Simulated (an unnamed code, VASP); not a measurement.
**Y3AlN4: VASP beside the unnamed code**

File INCAR:

```
SYSTEM = Y3AlN4
ALGO = Normal ; EDIFF = 1E-6
EDIFFG = -0.01 ; ENCUT = 600
GGA = PE ; IBRION = 2
ISIF = 3 ; ISMEAR = 0
KPAR = 2 ; LASPH = .TRUE.
LCHARG = .FALSE. ; LREAL = .FALSE.
LWAVE = .FALSE. ; NELM = 60
NSW = 100 ; PREC = Accurate
SIGMA = 0.02
```

KPOINTS

```
k-points
0
G
  10 10 10
  0 0 0
```

The input POSCAR:

```
Y3AlN4
1.0
   -2.4089870771      2.4089870771      4.6502237997
    2.4089870771     -2.4089870771      4.6502237997
    2.4089870771      2.4089870771     -4.6502237997
Y Al N
3 1 4
Direct
    0.0000000000      0.0000000000      0.0000000000
    0.7500000000      0.2500000000      0.5000000000
    0.2500000000      0.7500000000      0.5000000000
    0.5000000000      0.5000000000      0.0000000000
    0.7289252823      0.7289252823      0.0000000000
    0.2710747177      0.2710747177      0.0000000000
    0.5000000000      0.0000000000      0.5000000000
    0.0000000000      0.5000000000      0.5000000000
```

Input for the unnamed code:

```yaml
crystal:
  lattice:
    - [-2.4089870771, 2.4089870771, 4.6502237997]
    - [2.4089870771, -2.4089870771, 4.6502237997]
    - [2.4089870771, 2.4089870771, -4.6502237997]
  atoms:
    - { symbol: "Y", position: [0.0, 0.0, 0.0] }
    - { symbol: "Y", position: [0.75, 0.25, 0.5] }
    - { symbol: "Y", position: [0.25, 0.75, 0.5] }
    - { symbol: Al, position: [0.5, 0.5, 0.0] }
    - { symbol: "N", position: [0.7289252823, 0.7289252823, 0.0] }
    - { symbol: "N", position: [0.2710747177, 0.2710747177, 0.0] }
    - { symbol: "N", position: [0.5, 0.0, 0.5] }
    - { symbol: "N", position: [0.0, 0.5, 0.5] }
basis:
  ecutwfc: 420
kpoints:
  mp_grid: { grid: [10, 10, 10] }
hamiltonian:
  xc: pbe
scf:
  occupations: { method: gaussian, width: 0.02 }
output:
  forces: true
  stress: true
  eigenvalues: true
  write_density: true
  write_potential: true
  elf: true
  volumetric_format: npy
relax:
  adjacent_minimum: "off"
  f_tol: 0.01
  max_steps: 80
  cell: { stress_tol: 0.05 }
```

Alike in both runs: task relaxation of cell and atoms; functional PBE; k mesh 10 × 10 × 10; occupations gaussian, width 0.02 eV; no spin polarisation.

|  | VASP | unnamed code |
| --- | --- | --- |
| version | VASP 6.6.1 | unnamed code |
| potentials or method | VASP PAW PBE potentials, release 64 (Y_sv, Al, N) | scalar-relativistic, plane waves, PAW |
| plane-wave cutoff (eV) | 600 | 420 |
| valence electrons in the cell | 56 | 56 |

```csv
,VASP,unnamed code,unnamed code less VASP
"gap on the k mesh at the Fermi level, each at its own relaxed structure (eV)",0.47,0.48,+0.009
relaxed volume (Å³/atom),13.47,13.50,+0.025
relaxed length of the cell vector where the two differ most in proportion (Å),5.762,5.766,+0.0041
```

Run times:

|  | VASP | unnamed code |
| --- | --- | --- |
| wall time | not given | 89 s |
| run on | 2 cores (one MPI rank each) | 1 thread |
| processor | AMD EPYC 9R45 (Zen 5) | Intel Xeon Platinum 8259CL (Skylake/Cascade Lake) |
| launch command | `mpirun -np 2 vasp_std > vasp.out` | `dft run input.yaml --threads 1 --pin off --max-ram 2560MiB --backend cpu --events-out ev --progress --plain --runs-dir out` |

Each time is that of a single run on a host shared with other jobs, which can slow it. The unnamed code's time covers its whole relaxation, of 4 steps. The unnamed code was a development build. These times show the scale of the cost.
